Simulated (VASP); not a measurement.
# Al4B3P (P-3m1) in VASP: a series of runs

Runs on Al4B3P. Level: PBE. Tasks: single point, relaxation of shape and atoms at fixed volume.

Program: VASP 6.6.1. These are calculated values, not measurements. Logs are shortened: lines on timing, memory, paths and dates and some standing lists are left out, and cuts for length are marked.

## (1) The cell of the first run

The structure is trigonal, space group P-3m1 (No. 164). The conventional cell has a = 3.509 Å, b = 3.509 Å, c = 9.629 Å, α = 90.00°, β = 90.00°, γ = 120.00°. Within 3.3 Å of Al (site symmetry 3m) lie 3 B at 2.50 Å and 3 P at 2.58 Å and 3 Al at 2.85 Å. Al (site symmetry 3m) has 6 B at 2.10 to 2.36 Å and 3 Al at 2.85 Å within 2.9 Å. Within 2.4 Å of B (site symmetry -3m) lie 2 B at 1.74 Å and 6 Al at 2.36 Å. Within 2.3 Å of B (site symmetry 3m) lie 1 B at 1.74 Å and 3 Al at 2.10 Å. Within 3.6 Å of P (site symmetry -3m) lie 6 Al at 2.58 Å and 2 B at 3.08 Å and 6 P at 3.51 Å.

The cell was generated, and may not be a known phase.

## (2) Single point, PBE

INCAR

```
SYSTEM = Al4B3P
PREC     = Accurate       ! precision mode
ENCUT    = 500            ! plane-wave cutoff, eV
EDIFF    = 1E-6           ! SCF threshold, eV
ISMEAR   = 0              ! smearing method
SIGMA    = 0.1            ! smearing width, eV
LREAL    = .FALSE.        ! projectors in reciprocal space
LASPH    = .TRUE.         ! aspherical terms in the spheres
NELM     = 120            ! most SCF steps
ALGO     = Normal         ! electronic algorithm
ISIF     = 2              ! what is computed and relaxed
LWAVE    = .FALSE.        ! write WAVECAR
LCHARG   = .TRUE.         ! write CHGCAR
GGA      = PE             ! functional
LELF     = .TRUE.         ! ELF
LVHAR    = .TRUE.       
NBANDS   = 23             ! bands
GGA_COMPAT= .FALSE.
```

KPOINTS

```
Automatic mesh
0
G
  6 6 2
  0 0 0
```

POSCAR

```
Al4B3P
1.0
    3.5091543726      0.0000000000      0.0000000000
   -1.7545771863      3.0390168325      0.0000000000
    0.0000000000      0.0000000000      9.6288130585
Al B P
4 3 1
Direct
    0.6666666667      0.3333333333      0.3335252223
    0.6666666667      0.3333333333      0.8749880369
    0.3333333333      0.6666666667      0.6664747777
    0.3333333333      0.6666666667      0.1250119631
    0.0000000000      0.0000000000      0.0000000000
    0.0000000000      0.0000000000      0.8194025258
    0.0000000000      0.0000000000      0.1805974742
    0.0000000000      0.0000000000      0.5000000000
```

Potentials or basis: VASP PAW PBE potentials, release 64 (Al, B, P).

On the command line:

```
> cat potpaw_PBE.64/Al/POTCAR potpaw_PBE.64/B/POTCAR potpaw_PBE.64/P/POTCAR > POTCAR
> mpirun -np 1 vasp_std > vasp.out
```

OUTCAR:

```text
SYSTEM = Al4B3P
   PREC = Accurate
   ENCUT = 500
   EDIFF = 1E-6
   ISMEAR = 0
   LREAL = .FALSE.
   LASPH = .TRUE.
   NELM = 120
   ISIF = 2
   GGA = PE

 ion  position               nearest neighbor table
   1  0.667  0.333  0.334-   7 2.50   7 2.50   7 2.50   8 2.58   8 2.58   8 2.58   4 2.85   4 2.85
                             4 2.85
   2  0.667  0.333  0.875-   6 2.10   6 2.10   6 2.10   5 2.36   5 2.36   5 2.36   3 2.85   3 2.85
                             3 2.85   4 3.15   4 3.15   4 3.15
   3  0.333  0.667  0.666-   6 2.50   6 2.50   6 2.50   8 2.58   8 2.58   8 2.58   2 2.85   2 2.85
                             2 2.85
   4  0.333  0.667  0.125-   7 2.10   7 2.10   7 2.10   5 2.36   5 2.36   5 2.36   1 2.85   1 2.85
                             1 2.85   2 3.15   2 3.15   2 3.15
   5  0.000  0.000  0.000-   6 1.74   7 1.74   2 2.36   4 2.36   2 2.36   4 2.36   2 2.36   4 2.36

   6  0.000  0.000  0.819-   5 1.74   2 2.10   2 2.10   2 2.10   3 2.50   3 2.50   3 2.50
   7  0.000  0.000  0.181-   5 1.74   4 2.10   4 2.10   4 2.10   1 2.50   1 2.50   1 2.50
   8  0.000  0.000  0.500-   1 2.58   3 2.58   1 2.58   3 2.58   1 2.58   3 2.58

  LATTYP: Found a hexagonal cell.
 ALAT       =     3.5091543726
 C/A-ratio  =     2.7439126456

  Lattice vectors:

 A1 = (   3.5091543726,   0.0000000000,   0.0000000000)
 A2 = (  -1.7545771863,   3.0390168325,   0.0000000000)
 A3 = (   0.0000000000,   0.0000000000,   9.6288130585)

Analysis of symmetry for initial positions (statically):
=====================================================================
 Subroutine PRICEL returns:
 Original cell was already a primitive cell.

 Routine SETGRP: Setting up the symmetry group for a
 hexagonal supercell.

 Subroutine GETGRP returns: Found 12 space group operations
 (whereof 12 operations were pure point group operations)
 out of a pool of 24 trial point group operations.

The static configuration has the point symmetry D_3d.

Analysis of symmetry for dynamics (positions and initial velocities):
=====================================================================
 Subroutine PRICEL returns:
 Original cell was already a primitive cell.

 Routine SETGRP: Setting up the symmetry group for a
 hexagonal supercell.

 Subroutine GETGRP returns: Found 12 space group operations
 (whereof 12 operations were pure point group operations)
 out of a pool of 24 trial point group operations.

The dynamic configuration has the point symmetry D_3d.

 Subroutine INISYM returns: Found 12 space group operations
 (whereof 12 operations are pure point group operations),
 and found     1 'primitive' translations

[... 102 lines left out ...]
   ISYM   =      2    0-nonsym 1-usesym 2-fastsym
   POTIM  = 0.5000    time-step for ionic-motion
   TEBEG  =    0.0;   TEEND  =   0.0 temperature during run
   PSTRESS=    0.0 pullay stress
   NELECT =      26.0000    total number of electrons
   NUPDOWN=      -1.0000    fix difference up-down
   EMIN   =  10.00;   EMAX   =-10.00  energy-range for DOS
   EFERMI =   0.00;   METHOD = LEGACY
   ISMEAR =     0;   SIGMA  =   0.10  broadening in eV -4-tet -1-fermi 0-gaus
   EFERMI_NEDOS =   21; number of points for ismear=-14 and -15
   IALGO  =     38    algorithm
   IMIX   =      4    mixing-type and parameters
     AMIX     =   0.40;   BMIX     =  1.00
     AMIX_MAG =   1.60;   BMIX_MAG =  1.00
  volume/ion in A,a.u.               =      12.84        86.62
  Fermi-wavevector in a.u.,A,eV,Ry     =   1.035690  1.957171 14.594344  1.072654
  Thomas-Fermi vector in A             =   2.170045
   LORBIT       =      0    0 simple, 1 ext, 2 COOP (PROOUT), +10 PAW based schemes
   GGA     = PE    functional components
   LHFCALC =     F    Hartree Fock is set to
   AEXX    =    0.0000 exact exchange contribution
   IVDW    =     0    specifies the selected vdW correction
   LEPSILON=     F    determine dielectric tensor
   LRPA    =     F    only Hartree local field effects (RPA)
 non-spin polarized calculation
 Gauss-broadening in eV      SIGMA  =   0.10
  energy-cutoff  :      500.00
  volume of cell :      102.69
 maximum number of plane-waves:      2633
 NGX is ok and might be reduce to    28
   NGX = 13   NGY = 13   NGZ = 35

 number of electron      26.0000001 magnetization

 Free energy of the ion-electron system (eV)
  ---------------------------------------------------
  ext. energy  EPLUGINS =         0.00000000
  ---------------------------------------------------
  free energy    TOTEN  =       -39.40471377 eV

  energy without entropy =      -39.38639521  energy(sigma->0) =      -39.39555449

 E-fermi :   7.7492     XC(G=0): -10.6045

 val. band max:        7.7368323717   @ k =   0.3333   0.1667   0.0000
 cond. band min:       7.7962836473   @ k =   0.1667   0.0000   0.5000
 fundamental gap:      0.0594512756
 Fermi energy:         7.7492369125

 k-point     1 :       0.0000    0.0000    0.0000
  band No.  band energies     occupation
      1      -5.6697      2.00000
      2      -4.4770      2.00000
      3      -3.7215      2.00000
      4       0.4089      2.00000
      5       0.6307      2.00000
      6       5.4042      2.00000
[... 353 lines left out ...]
     22      15.3722      0.00000
     23      15.3723      0.00000

------------------------ aborting loop because EDIFF is reached ----------------------------------------

  FORCE on cell =-STRESS in cart. coord.  units (eV):
  Direction    XX          YY          ZZ          XY          YZ          ZX
  --------------------------------------------------------------------------------------
  -------------------------------------------------------------------------------------
  Total       -0.3322242     -0.3322242     -0.2031265      0.0000000      0.0000000      0.0000000
  in kB       -5.1836241     -5.1836241     -3.1693407      0.0000000      0.0000000      0.0000000
  external PRESSURE =      -4.5121963 kB  Pullay stress =       0.0000000 kB

 VOLUME and BASIS-vectors are now :
 -----------------------------------------------------------------------------
  energy-cutoff  :      500.00
  volume of cell :      102.69
      direct lattice vectors                 reciprocal lattice vectors
     3.509154373  0.000000000  0.000000000     0.284968939  0.164526894  0.000000000
    -1.754577186  3.039016833  0.000000000     0.000000000  0.329053788  0.000000000
     0.000000000  0.000000000  9.628813059     0.000000000  0.000000000  0.103854961

 POSITION                                       TOTAL-FORCE (eV/Angst)
 -----------------------------------------------------------------------------------
      1.75458      1.01301      3.21145         0.000000      0.000000      0.052456
      1.75458      1.01301      8.42510        -0.000000      0.000000     -0.093273
     -0.00000      2.02601      6.41736        -0.000000      0.000000     -0.052456
     -0.00000      2.02601      1.20372         0.000000     -0.000000      0.093273
      0.00000      0.00000      0.00000         0.000000      0.000000      0.000000
      0.00000      0.00000      7.88987         0.000000      0.000000      0.036763
      0.00000      0.00000      1.73894        -0.000000     -0.000000     -0.036763
      0.00000      0.00000      4.81441         0.000000      0.000000      0.000000
 -----------------------------------------------------------------------------------
    total drift:                               -0.000000      0.000000     -0.000000

  FREE ENERGIE OF THE ION-ELECTRON SYSTEM (eV)
  ---------------------------------------------------
  free  energy   TOTEN  =       -39.4047137709 eV

  energy  without entropy=      -39.3863952070  energy(sigma->0) =      -39.39555449
```

OSZICAR:

```text
N       E                     dE             d eps       ncg     rms          rms(c)
DAV:   1     0.424707413552E+02    0.42471E+02   -0.10352E+04   644   0.942E+02
DAV:   2    -0.390941690692E+02   -0.81565E+02   -0.76839E+02   811   0.146E+02
DAV:   3    -0.433181348317E+02   -0.42240E+01   -0.41740E+01   896   0.306E+01
DAV:   4    -0.433604798151E+02   -0.42345E-01   -0.42335E-01   763   0.355E+00
DAV:   5    -0.433611393155E+02   -0.65950E-03   -0.65948E-03   851   0.470E-01    0.906E+00
DAV:   6    -0.395798051731E+02    0.37813E+01   -0.96534E+00   808   0.142E+01    0.431E+00
DAV:   7    -0.394145735389E+02    0.16523E+00   -0.28500E+00   775   0.683E+00    0.210E+00
DAV:   8    -0.394084997461E+02    0.60738E-02   -0.15415E-01   791   0.180E+00    0.132E+00
DAV:   9    -0.394048042436E+02    0.36955E-02   -0.21032E-02   781   0.767E-01    0.206E-01
DAV:  10    -0.394046761121E+02    0.12813E-03   -0.16949E-03   855   0.215E-01    0.125E-01
DAV:  11    -0.394047155310E+02   -0.39419E-04   -0.68296E-04   808   0.116E-01    0.391E-02
DAV:  12    -0.394047138083E+02    0.17227E-05   -0.85564E-05   771   0.490E-02    0.992E-03
DAV:  13    -0.394047137709E+02    0.37391E-07   -0.84309E-06   828   0.160E-02
   1 F= -.39404714E+02 E0= -.39395554E+02  d E =-.183186E-01
```

It took 56 s on 1 thread of Intel Xeon 8481C, shared host; peak memory 0.22 GiB.

Results:

| Property | Result |
| --- | --- |
| Free energy | -39.4047 eV |
| Pressure | -0.5 GPa |
| Largest force | 0.093 eV/Å |
| Band gap on the k mesh | zero (bands 13 and 14 overlap by 2.43 eV) |

Forces on the atoms (eV/Å):
```
Al   0.000  0.000  0.052
Al   0.000  0.000 -0.093
Al   0.000  0.000 -0.052
Al   0.000  0.000  0.093
B    0.000  0.000  0.000
B    0.000  0.000  0.037
B    0.000  0.000 -0.037
P    0.000  0.000  0.000
```

Stress tensor (GPa, compression positive):
```
-0.52  0.00  0.00
 0.00 -0.52  0.00
 0.00  0.00 -0.32
```

Levels at points of the mesh, in eV from the Fermi level:
| k point | band 11 | band 12 | band 13 | band 14 | band 15 | band 16 |
| --- | --- | --- | --- | --- | --- | --- |
| (0.00, 0.00, 0.00) | 0.22 | 0.22 | 0.79 | 2.81 | 3.29 | 3.29 |
| (0.50, 0.00, 0.00) | -2.04 | -1.50 | -1.12 | -0.51 | 0.27 | 1.78 |
| (0.00, 0.00, 0.50) | 0.55 | 0.55 | 1.46 | 3.19 | 3.19 | 3.27 |
| (0.50, 0.00, 0.50) | -2.35 | -1.46 | -0.97 | 0.19 | 0.36 | 1.17 |

(Part 1 of 2 ends here.)

The gap in the log of VASP goes by the Fermi energy; the results here count the filled bands.